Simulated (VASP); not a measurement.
Input of a VASP 6.6.1 run:

The input INCAR:

```
SYSTEM = Co
PREC     = Accurate       ! precision mode
ENCUT    = 520            ! plane-wave cutoff, eV
EDIFF    = 1E-6           ! SCF threshold, eV
ISMEAR   = -1             ! smearing method
SIGMA    = 0.1            ! smearing width, eV
LREAL    = .FALSE.        ! projectors in reciprocal space
LASPH    = .TRUE.         ! aspherical terms in the spheres
NELM     = 150            ! most SCF steps
ALGO     = Normal         ! electronic algorithm
ISIF     = 2              ! what is computed and relaxed
LWAVE    = .FALSE.        ! write WAVECAR
LCHARG   = .TRUE.         ! write CHGCAR
ISPIN    = 2              ! spin polarisation
MAGMOM   = 1.7 1.7        ! initial moments
LORBIT   = 11             ! projections on sites
LMAXMIX  = 4              ! l up to which the mixer works
GGA      = PE             ! functional
LELF     = .TRUE.         ! ELF
LVHAR    = .TRUE.       
NBANDS   = 20             ! bands
```

The input KPOINTS:

```
regular mesh
0
G
  18 18 18
  0 0 0
```

Contents of POSCAR:

```
Co
1.0
   -2.2226489197      2.2226489197      1.1829225052
    2.2226489197     -2.2226489197      1.1829225052
    2.2226489197      2.2226489197     -1.1829225052
Co
2
Direct
   -0.3750000000     -0.1250000000     -0.2500000000
    0.3750000000      0.1250000000      0.2500000000
```

Potentials or basis: VASP PAW PBE potentials, release 64 (Co).

Command:

```sh
$ cat potpaw_PBE.64/Co/POTCAR > POTCAR
$ mpirun -np 1 vasp_std > vasp.out
```

Q: What does it give for the net moment?

A: 3.49 μB per cell.

Q: What does it give for the site moments?

A: Co +1.75 μB.

Stress tensor (GPa, compression positive):
```
5.50 0.00 0.00
0.00 5.50 0.00
0.00 0.00 5.71
```

Caveat: the cell stands under pressure.

The PBE single point behind this (2 atoms in its input) took 11 min of wall time on one MPI rank of Intel Xeon 8259CL. The host was shared with other jobs, which can slow a run.
